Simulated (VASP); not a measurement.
Be3ZnSe4:

```
Be Zn Se
1.0
    -3.41256    3.41256    3.41256
     3.41256   -3.41256    3.41256
     3.41256    3.41256   -3.41256
Be Zn Se
3 1 4
Direct
  0.00000 0.50000 0.50000
  0.50000 0.50000 0.00000
  0.50000 0.00000 0.50000
  0.00000 0.00000 0.00000
  0.00000 0.00000 0.32821
  0.32821 0.00000 0.00000
  0.00000 0.32821 0.00000
  0.67179 0.67179 0.67179
```

The cell was generated, and may not be a known phase.

```yaml
Program: VASP 6.6.1
Task: relaxation of cell and atoms
Functional: PBE
Potentials_or_basis: VASP PAW PBE potentials, release 64 (Be, Zn, Se)
Cutoff: 600 eV
k_mesh: 3 × 3 × 3
Occupations: gaussian, width 0.15 eV
Spin: no spin polarisation
```

At the start: pressure 18.7 GPa; volume 19.87 Å³/atom.

Task: Where does the relaxation end?

Result: Over 11 steps the energy falls by 1077.6 meV/atom and the volume is 16.95 Å³/atom (-14.7 %); space group I-43m (No. 217, to 0.1 Å) before and after.

Step by step:
| step | energy change (eV) | largest force (eV/Å) | pressure (GPa) | volume (Å³) |
| --- | --- | --- | --- | --- |
| 1 | 0.0000 | 11.4646 | 18.74 | 158.96 |
| 2 | -3.4174 | 1.1774 | -12.90 | 218.66 |
| 3 | -6.1836 | 0.9547 | -8.60 | 186.29 |
| 4 | -6.1989 | 1.1099 | -8.21 | 185.19 |
| 5 | -6.2045 | 1.3422 | -7.62 | 183.67 |
| 6 | -7.5634 | 1.3128 | -5.46 | 161.76 |
| 7 | -8.4801 | 1.0182 | 2.52 | 134.12 |
| 8 | -8.4790 | 0.9755 | 3.47 | 132.16 |
| 9 | -8.5982 | 0.3130 | 0.51 | 133.50 |
| 10 | -8.6118 | 0.0264 | 1.15 | 133.16 |
| 11 | -8.6205 | 0.0023 | -0.04 | 135.59 |

Final structure:
```
Be Zn Se
1.0
    -3.23634    3.23634    3.23634
     3.23634   -3.23634    3.23634
     3.23634    3.23634   -3.23634
Be Zn Se
3 1 4
Direct
  0.00000 0.50000 0.50000
  0.50000 0.50000 0.00000
  0.50000 0.00000 0.50000
  0.00000 0.00000 0.00000
  0.00000 0.00000 0.41964
  0.41964 0.00000 0.00000
  0.00000 0.41964 0.00000
  0.58036 0.58036 0.58036
```

Caveat: the k points lie up to 0.46 Å⁻¹ apart in the final cell.

Run time: the PBE cell relaxation behind this (8 atoms in its input) took 6.2 min of wall time on one MPI rank of Intel Xeon 8481C. The command was `mpirun -np 1 vasp_std > vasp.out`. The host was shared, so the time is rough.
